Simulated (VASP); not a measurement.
# CdSe (F-43m) in VASP: a series of runs, part 2 of 2

VASP 6.6.1. The steps go on from the part before.

## 4. Electric field gradients, r2SCAN

POSCAR reads:

```
CdSe
1.0
    0.0000000000      6.1405423972      6.1405423972
    6.1405423972      0.0000000000      6.1405423972
    6.1405423972      6.1405423972      0.0000000000
Cd Se
8 8
Direct
    0.0000000000      0.0000000000      0.0000000000
    0.0000000000      0.0000000000      0.5000000000
    0.0000000000      0.5000000000      0.0000000000
    0.0000000000      0.5000000000      0.5000000000
    0.5000000000      0.0000000000      0.0000000000
    0.5000000000      0.0000000000      0.5000000000
    0.5000000000      0.5000000000      0.0000000000
    0.5000000000      0.5000000000      0.5000000000
    0.3750000000      0.3750000000      0.3750000000
    0.3750000000      0.3750000000      0.8750000000
    0.3750000000      0.8750000000      0.3750000000
    0.3750000000      0.8750000000      0.8750000000
    0.8750000000      0.3750000000      0.3750000000
    0.8750000000      0.3750000000      0.8750000000
    0.8750000000      0.8750000000      0.3750000000
    0.8750000000      0.8750000000      0.8750000000
```

INCAR.step1 reads:

```
PREC = Accurate
ENCUT = 440
ISMEAR = 0
SIGMA = 0.01
LREAL = F
LASPH = T
NELM = 120
NBANDS = 86
GGA = PE
ALGO = Normal
EDIFF = 1E-5
LWAVE = T
LCHARG = F
GGA_COMPAT = F
```

INCAR.step2 reads:

```
PREC = Accurate
ENCUT = 440
EDIFF = 1E-7
ISMEAR = 0
SIGMA = 0.01
LREAL = F
LASPH = T
NELM = 120
ALGO = Normal
ISIF = 2
LWAVE = F
LCHARG = F
METAGGA = R2SCAN
LMIXTAU = T
LEFG = T
NBANDS = 86
ISTART = 1
GGA_COMPAT = F
```

KPOINTS reads:

```
regular mesh
0
Gamma
  3 3 3
```

Potentials or basis: VASP PAW PBE potentials, release 64 (Cd, Se).

Launch:

```console
$ cat potpaw_PBE.64/Cd/POTCAR potpaw_PBE.64/Se/POTCAR > POTCAR
$ cp INCAR.step1 INCAR
$ mpirun -np 1 vasp_std > vasp.out
$ cp INCAR.step2 INCAR
$ mpirun -np 1 vasp_std > vasp.out
```

OUTCAR:

```text
PREC = Accurate
   ENCUT = 440
   EDIFF = 1E-7
   ISMEAR = 0
   LREAL = F
   LASPH = T
   NELM = 120
   ISIF = 2
   METAGGA = R2SCAN
   ISTART = 1

 ion  position               nearest neighbor table
   1  0.000  0.000  0.000-  12 2.66  14 2.66  15 2.66  16 2.66
   2  0.000  0.000  0.500-  11 2.66  13 2.66  15 2.66  16 2.66
   3  0.000  0.500  0.000-  10 2.66  13 2.66  14 2.66  16 2.66
   4  0.000  0.500  0.500-   9 2.66  13 2.66  14 2.66  15 2.66
   5  0.500  0.000  0.000-  10 2.66  11 2.66  12 2.66  16 2.66
   6  0.500  0.000  0.500-   9 2.66  11 2.66  12 2.66  15 2.66
[... 8 lines left out ...]
  15  0.875  0.875  0.375-   1 2.66   2 2.66   4 2.66   6 2.66
  16  0.875  0.875  0.875-   1 2.66   2 2.66   3 2.66   5 2.66
[... 6 lines left out ...]
 A1 = (   0.0000000000,   6.1405423972,   6.1405423972)
 A2 = (   6.1405423972,   0.0000000000,   6.1405423972)
 A3 = (   6.1405423972,   6.1405423972,   0.0000000000)

Analysis of symmetry for initial positions (statically):
=====================================================================
 Subroutine PRICEL returns following result:

  LATTYP: Found a face centered cubic cell.
 ALAT       =     6.1405423972

  Lattice vectors:

 A1 = (   0.0000000000,   3.0702711986,   3.0702711986)
 A2 = (   3.0702711986,   0.0000000000,   3.0702711986)
 A3 = (   3.0702711986,   3.0702711986,   0.0000000000)

   8 primitive cells build up your supercell.

 Routine SETGRP: Setting up the symmetry group for a
 face centered cubic supercell.

 Subroutine GETGRP returns: Found 24 space group operations
 (whereof 24 operations were pure point group operations)
 out of a pool of 48 trial point group operations.

The static configuration has the point symmetry T_d .

Analysis of symmetry for dynamics (positions and initial velocities):
=====================================================================
 Subroutine PRICEL returns following result:

  LATTYP: Found a face centered cubic cell.
 ALAT       =     6.1405423972

  Lattice vectors:

 A1 = (   0.0000000000,   3.0702711986,   3.0702711986)
 A2 = (   3.0702711986,   0.0000000000,   3.0702711986)
 A3 = (   3.0702711986,   3.0702711986,   0.0000000000)

   8 primitive cells build up your supercell.

 Routine SETGRP: Setting up the symmetry group for a
 face centered cubic supercell.

 Subroutine GETGRP returns: Found 24 space group operations
 (whereof 24 operations were pure point group operations)
 out of a pool of 48 trial point group operations.

The dynamic configuration has the point symmetry T_d .

 Subroutine INISYM returns: Found 24 space group operations
 (whereof 24 operations are pure point group operations),
 and found     8 'primitive' translations

----------------------------------------------------------------------------------------

                                     Primitive cell

  volume of cell :      57.8842

  direct lattice vectors                    reciprocal lattice vectors
     0.000000000  3.070271199  3.070271199    -0.162852063  0.162852063  0.162852063
[... 97 lines left out ...]
 Gauss-broadening in eV      SIGMA  =   0.01
  energy-cutoff  :      440.00
  volume of cell :      463.07
 maximum number of plane-waves:      9721
   NGX = 29   NGY = 29   NGZ = 29

 number of electron     144.0000006 magnetization

 Free energy of the ion-electron system (eV)
  ---------------------------------------------------
  ext. energy  EPLUGINS =         0.00000000
  ---------------------------------------------------
  free energy    TOTEN  =      -287.29274310 eV

  energy without entropy =     -287.29274310  energy(sigma->0) =     -287.29274310

 E-fermi :   0.5057     XC(G=0):  -9.2908

 val. band max:        0.4215756298   @ k =   0.0000   0.0000   0.0000
 cond. band min:       1.4419205825   @ k =   0.0000   0.0000   0.0000
 fundamental gap:      1.0203449527
 Fermi energy:         0.5057377454

 k-point     1 :       0.0000    0.0000    0.0000
  band No.  band energies     occupation
      1     -12.4356      2.00000
      2     -12.0802      2.00000
      3     -12.0802      2.00000
      4     -12.0802      2.00000
      5     -12.0802      2.00000
      6     -11.9683      2.00000
[... 337 lines left out ...]
     83       5.7536      0.00000
     84       5.7536      0.00000
 [bands above 84 left out]

------------------------ aborting loop because EDIFF is reached ----------------------------------------

  FORCE on cell =-STRESS in cart. coord.  units (eV):
  Direction    XX          YY          ZZ          XY          YZ          ZX
  --------------------------------------------------------------------------------------
  -------------------------------------------------------------------------------------
  Total       -0.3014888     -0.3014888     -0.3014888      0.0000000      0.0000000      0.0000000
  in kB       -1.0431134     -1.0431134     -1.0431134      0.0000000      0.0000000      0.0000000
  external PRESSURE =      -1.0431134 kB  Pullay stress =       0.0000000 kB

 VOLUME and BASIS-vectors are now :
 -----------------------------------------------------------------------------
  energy-cutoff  :      440.00
  volume of cell :      463.07
      direct lattice vectors                 reciprocal lattice vectors
     0.000000000  6.140542397  6.140542397    -0.081426032  0.081426032  0.081426032
     6.140542397  0.000000000  6.140542397     0.081426032 -0.081426032  0.081426032
     6.140542397  6.140542397  0.000000000     0.081426032  0.081426032 -0.081426032

 POSITION                                       TOTAL-FORCE (eV/Angst)
 -----------------------------------------------------------------------------------
      0.00000      0.00000      0.00000        -0.000000     -0.000000      0.000000
      3.07027      3.07027      0.00000        -0.000000     -0.000000      0.000000
      3.07027      0.00000      3.07027        -0.000000     -0.000000      0.000000
      6.14054      3.07027      3.07027        -0.000000     -0.000000      0.000000
      0.00000      3.07027      3.07027        -0.000000     -0.000000      0.000000
      3.07027      6.14054      3.07027        -0.000000     -0.000000      0.000000
[... 8 lines left out ...]
      7.67568      7.67568     10.74595         0.000000      0.000000      0.000000
     10.74595     10.74595     10.74595         0.000000      0.000000     -0.000000
 -----------------------------------------------------------------------------------
    total drift:                               -0.000001     -0.000001     -0.000001

  FREE ENERGIE OF THE ION-ELECTRON SYSTEM (eV)
  ---------------------------------------------------
  free  energy   TOTEN  =      -287.2927430991 eV

  energy  without entropy=     -287.2927430991  energy(sigma->0) =     -287.29274310

 Electric field gradients (V/A^2)
---------------------------------------------------------------------
 ion       V_xx      V_yy      V_zz      V_xy      V_xz      V_yz
---------------------------------------------------------------------
   1      -0.000    -0.000     0.000     0.002     0.002     0.002
   2      -0.000    -0.000     0.000     0.002     0.002     0.002
   3       0.000    -0.000     0.000     0.002     0.002     0.002
   4       0.000    -0.000     0.000     0.002     0.002     0.002
   5      -0.000     0.000     0.000     0.002     0.002     0.002
   6      -0.000     0.000     0.000     0.002     0.002     0.002
[... 8 lines left out ...]
  15      -0.000     0.000     0.000    -0.000    -0.000    -0.000
  16      -0.000     0.000     0.000    -0.000    -0.000    -0.000
---------------------------------------------------------------------

 Electric field gradients after diagonalization (V/A^2)
 (convention: |V_zz| > |V_xx| > |V_yy|)
----------------------------------------------------------------------
 ion       V_xx      V_yy      V_zz     asymmetry (V_yy - V_xx)/ V_zz
----------------------------------------------------------------------
   1      -0.002    -0.002     0.005       0.000
   2      -0.002    -0.002     0.005       0.000
   3      -0.002    -0.002     0.005       0.000
   4      -0.002    -0.002     0.005       0.000
   5      -0.002    -0.002     0.005       0.000
   6      -0.002    -0.002     0.005       0.000
[... 8 lines left out ...]
  15       0.000     0.000    -0.001       0.000
  16       0.000     0.000    -0.001       0.000
----------------------------------------------------------------------

           NMR quadrupolar parameters

 Cq : quadrupolar parameter    Cq=e*Q*V_zz/h
 eta: asymmetry parameters     (V_yy - V_xx)/ V_zz
 Q  : nuclear electric quadrupole moment in mb (millibarn)
----------------------------------------------------------------------
 ion       Cq(MHz)       eta       Q (mb)
----------------------------------------------------------------------
   1       0.000       0.000       1.000
   2       0.000       0.000       1.000
   3       0.000       0.000       1.000
   4       0.000       0.000       1.000
   5       0.000       0.000       1.000
   6       0.000       0.000       1.000
[... 8 lines left out ...]
  15      -0.000       0.000       1.000
  16      -0.000       0.000       1.000
----------------------------------------------------------------------
```

It took 13 min on 1 thread of Intel Xeon 8259CL, shared host; peak memory 0.57 GiB.

Results:

| Quantity | Value |
| --- | --- |
| Free energy | -287.2927 eV |
| Pressure | -0.1 GPa |
| Band gap on the k mesh | 1.02 eV |
| Largest electric field gradient by atom | under 0.05 V/Å² on every atom |

Levels at points of the mesh, in eV from the valence-band top:
| k point | band 69 | band 70 | band 71 | band 72 | band 73 | band 74 | band 75 | band 76 |
| --- | --- | --- | --- | --- | --- | --- | --- | --- |
| (0.00, 0.00, 0.00) | -0.72 | 0.00 | 0.00 | 0.00 | 1.02 | 2.82 | 2.82 | 2.82 |

Caveat: the PAW data sets were made with another functional, which shifts forces and pressure a little.

## 5. Summary

```csv
level,potentials or basis,cutoff (eV),gap on the mesh (eV),pressure (GPa)
PBEsol,"VASP PAW PBE potentials, release 64 (Cd, Se)",400,0.42,-1.5
LDA,"VASP PAW LDA potentials, release 64 (Cd, Se)",400,0.30,-3.3
r2SCAN,"VASP PAW PBE potentials, release 64 (Cd, Se)",440,1.02,-0.1
```

Alike in all rows: task electric field gradients; no spin polarisation; cell as given; k mesh 3 × 3 × 3; smearing gaussian 0.01 eV.

Caveats: semilocal functionals underestimate gaps, and a narrow one can read as zero (at least some runs); the PAW data sets were made with another functional, which shifts forces and pressure a little (at least some runs); the cell stands under tension (at least some runs).

Total energies depend on the potentials used, so only differences within one code and one set of settings carry meaning.
